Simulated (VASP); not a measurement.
Wanted: the native input for a VASP 6.6.1 run.

* Task: single point
* Functional: r2SCAN
* Potentials or basis: VASP PAW PBE potentials, release 64 (Ga_d, N)
* Cutoff: 520 eV
* k mesh: 10 × 10 × 3
* Occupations: gaussian, width 0.05 eV
* Spin: no spin polarisation
* Dipole correction: no
* Further INCAR settings: ALGO = Normal; EDIFF = 1e-07; NBANDS = 46

GaN:

```xyz
8
Lattice="-3.1800 0.0000 0.0000 -1.5900 -2.7540 0.0000 -0.3973 -0.2294 10.3320" Properties=species:S:1:pos:R:3 pbc="T T T"
Ga   -1.5900   -0.9180    9.3634
Ga   -1.5900   -0.9180    4.1974
Ga   -3.1800   -1.8360    1.6144
Ga   -3.1800   -1.8360    6.7804
N    -1.5900   -0.9180    0.9686
N    -1.5900   -0.9180    6.1346
N    -3.1800   -1.8360    3.5516
N    -3.1800   -1.8360    8.7176
```

One way to write it, as run:

POSCAR

```
GaN
1.0
   -3.1799996605      0.0000000000      0.0000000000
   -1.5899998302     -2.7539604900      0.0000000000
   -0.3973409576     -0.2294049088     10.3320000000
Ga N
4 4
Direct
    0.2578427083      0.2578427083      0.9062500000
    0.2994927083      0.2994927083      0.4062500000
    0.6536510417      0.6536510417      0.1562500000
    0.6120010417      0.6120010417      0.6562500000
    0.3255239583      0.3255239583      0.0937500000
    0.2838739583      0.2838739583      0.5937500000
    0.6380322917      0.6380322917      0.3437500000
    0.5963822917      0.5963822917      0.8437500000
```

INCAR.step1

```
SYSTEM = GaN
ALGO     = Normal         ! electronic algorithm
EDIFF    = 1E-4           ! SCF threshold, eV
ENCUT    = 520            ! plane-wave cutoff, eV
GGA      = PE             ! functional
ISMEAR   = 0              ! smearing method
LASPH    = .True.         ! aspherical terms in the spheres
LCHARG   = .False.        ! write CHGCAR
LREAL    = .False.        ! projectors in reciprocal space
LWAVE    = .True.         ! write WAVECAR
NBANDS   = 46             ! bands
NELM     = 80             ! most SCF steps
PREC     = Accurate       ! precision mode
SIGMA    = 0.05           ! smearing width, eV
```

INCAR.step2

```
SYSTEM = GaN
ALGO     = Normal         ! electronic algorithm
EDIFF    = 1E-7           ! SCF threshold, eV
ENCUT    = 520            ! plane-wave cutoff, eV
ISIF     = 2              ! what is computed and relaxed
ISMEAR   = 0              ! smearing method
ISTART   = 1            
LASPH    = .True.         ! aspherical terms in the spheres
LCHARG   = .True.         ! write CHGCAR
LELF     = .True.         ! ELF
LMIXTAU  = .True.       
LREAL    = .False.        ! projectors in reciprocal space
LVHAR    = .True.       
LWAVE    = .False.        ! write WAVECAR
METAGGA  = R2SCAN         ! meta-GGA
NBANDS   = 46             ! bands
NELM     = 80             ! most SCF steps
PREC     = Accurate       ! precision mode
SIGMA    = 0.05           ! smearing width, eV
```

KPOINTS

```
k-points
0
Gamma
  10 10 3
  0 0 0
```

Potentials or basis: VASP PAW PBE potentials, release 64 (Ga_d, N).

Run with:

```sh
$ cat potpaw_PBE.64/Ga_d/POTCAR potpaw_PBE.64/N/POTCAR > POTCAR
$ cp INCAR.step1 INCAR
$ mpirun -np 1 vasp_std > vasp.out
$ cp INCAR.step2 INCAR
$ mpirun -np 1 vasp_std > vasp.out
```

It gave:

```
Pressure               : 1.7 GPa
Largest force          : 0.843 eV/Å
Band gap on the k mesh : 2.16 eV, direct
```

Caveat: the PAW data sets were made with another functional, which shifts forces and pressure a little.

Wall time 13 min on 1 thread of Intel(R) Xeon(R) Platinum 8488C (Sapphire Rapids), with other jobs on the host, peak memory 0.39 GiB.
